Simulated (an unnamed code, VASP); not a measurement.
## Ta3Br in VASP and in the unnamed code

The input INCAR:

```
SYSTEM = Ta3Br
ALGO = Normal
EDIFF = 1E-7
EDIFFG = -0.01
ENCUT = 500
GGA = PE
GGA_COMPAT = .FALSE.
IBRION = 2
ISIF = 3
ISMEAR = 0
LASPH = .TRUE.
LCHARG = .FALSE.
LREAL = .FALSE.
LWAVE = .FALSE.
NELM = 120
NELMIN = 4
NSW = 100
PREC = Accurate
SIGMA = 0.1
```

KPOINTS

```
k-points
0
G
  12 12 12
  0 0 0
```

File POSCAR:

```
Ta3Br
1.0
    4.2538008474      0.0000000000      0.0000000000
    0.0000000000      4.2538008474      0.0000000000
    0.0000000000      0.0000000000      4.2100777118
Ta Br
3 1
Direct
    0.0000000000      0.5000000000      0.5000000000
    0.5000000000      0.0000000000      0.5000000000
    0.5000000000      0.5000000000      0.0000000000
    0.0000000000      0.0000000000      0.0000000000
```

Input for the unnamed code:

```yaml
crystal:
  lattice:
    - [4.2538008474, 0.0, 0.0]
    - [0.0, 4.2538008474, 0.0]
    - [0.0, 0.0, 4.2100777118]
  atoms:
    - { symbol: Ta, position: [0.0, 0.5, 0.5] }
    - { symbol: Ta, position: [0.5, 0.0, 0.5] }
    - { symbol: Ta, position: [0.5, 0.5, 0.0] }
    - { symbol: Br, position: [0.0, 0.0, 0.0] }
basis:
  ecutwfc: 420
kpoints:
  mp_grid: { grid: [12, 12, 12] }
hamiltonian:
  xc: pbe
scf:
  occupations: { method: gaussian, width: 0.1 }
output:
  forces: true
  stress: true
  eigenvalues: true
relax:
  adjacent_minimum: "off"
  f_tol: 0.01
  max_steps: 80
  cell: { stress_tol: 0.05 }
```

Alike in both runs: task relaxation of cell and atoms; functional PBE; k mesh 12 × 12 × 12; occupations gaussian, width 0.1 eV; no spin polarisation.

|  | VASP | unnamed code |
| --- | --- | --- |
| version | VASP 6.6.1 | unnamed code |
| potentials or method | VASP PAW PBE potentials, release 64 (Ta_pv, Br) | scalar-relativistic, plane waves, PAW |
| plane-wave cutoff (eV) | 500 | 420 |
| valence electrons in the cell | 40 | 46 |

```csv
,VASP,unnamed code,unnamed code less VASP
"gap on the k mesh at the Fermi level, each at its own relaxed structure (eV)",none,none,-
relaxed volume (Å³/atom),18.59,18.58,-0.005
relaxed length of the cell vector where the two differ most in proportion (Å),3.297,3.292,-0.0045
```

A gap of «none» marks a metal or a gap that the smearing closes. VASP's potentials hold 40 valence electrons a cell and the unnamed code's 46, so a difference there can come from the potentials and not from the codes.

Spin-orbit coupling is off throughout.

Cost of the runs:

- unnamed code: 6.2 min of wall time on 1 thread of an Arm Neoverse V1, started by `dft run input.yaml --threads 1 --pin off --max-ram 2560MiB --backend cpu --events-out ev --progress --plain --runs-dir out`.

Each run was timed once on a shared host, so it is rough. The unnamed code's time covers its whole relaxation, of 16 steps. The unnamed code was a development build.
